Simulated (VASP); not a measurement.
Set up this calculation in VASP 6.6.1, as the native input.

| Item | Value |
| --- | --- |
| Task | single point |
| Functional | HSE06 |
| Potentials or basis | VASP PAW PBE potentials, release 64 (B, Al, Sb) |
| Cutoff | 420 eV |
| k mesh | 4 × 2 × 2 |
| Occupations | fermi-dirac, width 0.02 eV |
| Spin | no spin polarisation |
| Dipole correction | no |
| Grid for exact exchange (PRECFOCK) | Normal |
| Further INCAR settings | ALGO = Normal; EDIFF = 1e-06; NBANDS = 26 |
| Share of exact exchange | 0.25 |
| Screening parameter | 0.2079 1/Å |

Al3BSb4:

```
B Al Sb
1.0
     4.19817    0.00000    0.00000
     0.00000    4.22328    5.99448
     0.00000   -4.22328    5.99448
B Al Sb
1 3 4
Cartesian
  0.0000 0.0000 -0.0186
  2.0991 -2.1155 3.0025
  2.0991 2.1155 3.0025
  0.0000 0.0000 5.9664
  2.0991 0.0000 1.3019
  0.0000 -2.2929 4.6158
  0.0000 2.2929 4.6158
  2.0991 0.0000 7.4861
```

These files were run (other wordings do the same):

POSCAR

```
Al3BSb4
1.0
    4.1981655547      0.0000000000      0.0000000000
    0.0000000000      4.2232755227      5.9944838280
    0.0000000000     -4.2232755227      5.9944838280
B Al Sb
1 3 4
Direct
    0.0000000000     -0.0015491299     -0.0015491299
    0.5000000000     -0.0000138839      0.5008910051
    0.5000000000      0.5008910051     -0.0000138839
    0.0000000000      0.4976598582      0.4976598582
    0.5000000000      0.1085890387      0.1085890387
    0.0000000000      0.1135392919      0.6564692866
    0.0000000000      0.6564692866      0.1135392919
    0.5000000000      0.6244145333      0.6244145333
```

INCAR.step1

```
PREC = Accurate
ENCUT = 420
EDIFF = 1E-5
ISMEAR = -1
SIGMA = 0.02
LREAL = False
LASPH = True
NELM = 120
ALGO = Normal
ISIF = 2
LWAVE = True
GGA = PE
NBANDS = 26
GGA_COMPAT = False
```

INCAR.step2

```
PREC = Accurate
ENCUT = 420
EDIFF = 1E-6
ISMEAR = -1
SIGMA = 0.02
LREAL = False
LASPH = True
NELM = 120
ALGO = Normal
ISIF = 2
LWAVE = False
LCHARG = True
GGA = PE
LHFCALC = True
HFSCREEN = 0.2079
PRECFOCK = Normal
LELF = True
LVHAR = True
ISTART = 1
NBANDS = 26
GGA_COMPAT = False
```

KPOINTS

```
regular mesh
0
Gamma
  4 2 2
```

Potentials or basis: VASP PAW PBE potentials, release 64 (B, Al, Sb).

Run with:

```sh
$ cat potpaw_PBE.64/B/POTCAR potpaw_PBE.64/Al/POTCAR potpaw_PBE.64/Sb/POTCAR > POTCAR
$ cp INCAR.step1 INCAR
$ mpirun -np 1 vasp_std > vasp.out
$ cp INCAR.step2 INCAR
$ mpirun -np 1 vasp_std > vasp.out
```

It gave:

The pressure is -1.0 GPa. The largest force is 0.107 eV/Å and the band gap on the k mesh is 0.44 eV.

Caveat: the k points lie up to 0.45 Å⁻¹ apart; the PAW data sets were made with another functional, which shifts forces and pressure a little; spin-orbit coupling is left out, which moves the levels of the heavy elements.

Wall time 26 min on 1 thread of Intel(R) Xeon(R) Platinum 8259CL CPU @ 2.50GHz (Skylake/Cascade Lake) (shared host), peak memory 0.41 GiB.
